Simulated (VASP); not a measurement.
## CaF2: single point with RPBE

The system is CaF2.

```
Ca F
1.0
     0.00000    2.50254    3.25330
     2.50254    0.00000    3.25330
     2.50254    2.50254    0.00000
Ca F
1 2
Direct
  0.00000 0.00000 0.00000
  0.25000 0.25000 0.25000
  0.75000 0.75000 0.75000
```

* Program: VASP 6.6.1
* Task: single point
* Functional: RPBE
* Potentials or basis: VASP PAW PBE potentials, release 64 (Ca_sv, F)
* Cutoff: 600 eV
* k mesh: 8 × 8 × 8
* Occupations: gaussian, width 0.05 eV
* Spin: collinear spin
* Starting moments: [2.0, -0.5, 2.0] μB
* Dipole correction: no
* Further INCAR settings: ALGO = Normal; EDIFF = 1e-06; NBANDS = 23

```
Pressure                                              : 6.3 GPa
Band gap on the k mesh                                : 5.33 eV (least direct gap 5.61 eV)
Net moment                                            : 0.00 μB per cell
Valence electrons inside the program's atomic spheres : Ca 8.09; F 6.14
```

Stress tensor (GPa, compression positive):
```
 18.44   0.00   0.00
  0.00  18.44   0.00
  0.00   0.00 -18.08
```

Levels at points of the mesh, in eV from the valence-band top:
Spin up:
```
           k point  band 10  band 11  band 12  band 13  band 14  band 15
(0.00, 0.00, 0.00)    -1.95    -0.28    -0.28     5.33     8.39     8.58
(0.50, 0.00, 0.00)    -1.79    -1.54    -1.37     7.38     7.97     8.93
(0.50, 0.50, 0.00)    -1.32    -0.42    -0.42     6.53     6.95     8.84
(0.50, 0.00, 0.50)    -2.07    -0.11     0.00     6.38     8.62     9.33
```
Spin down:
| k point | band 8 | band 9 | band 10 | band 11 | band 12 | band 13 | band 14 | band 15 | band 16 | band 17 |
| --- | --- | --- | --- | --- | --- | --- | --- | --- | --- | --- |
| (0.00, 0.00, 0.00) | -2.82 | -2.41 | -1.95 | -0.28 | -0.28 | 5.33 | 8.39 | 8.58 | 8.71 | 9.95 |
| (0.50, 0.00, 0.00) | -2.01 | -1.87 | -1.79 | -1.54 | -1.37 | 7.38 | 7.97 | 8.93 | 9.59 | 9.60 |
| (0.50, 0.50, 0.00) | -2.38 | -2.38 | -1.32 | -0.42 | -0.42 | 6.53 | 6.95 | 8.84 | 9.09 | 9.09 |
| (0.50, 0.00, 0.50) | -2.87 | -2.09 | -2.07 | -0.11 | 0.00 | 6.38 | 8.62 | 9.33 | 9.59 | 9.87 |

Run time: 2.6 min on 1 thread of Intel(R) Xeon(R) Platinum 8259CL CPU @ 2.50GHz (Skylake/Cascade Lake), with other jobs on the host, peak memory 0.28 GiB.

Caveat: the stress differs along the axes, from -18 to 18 GPa; the PAW data sets were made with another functional, which shifts forces and pressure a little. A k mesh can miss the band edges.
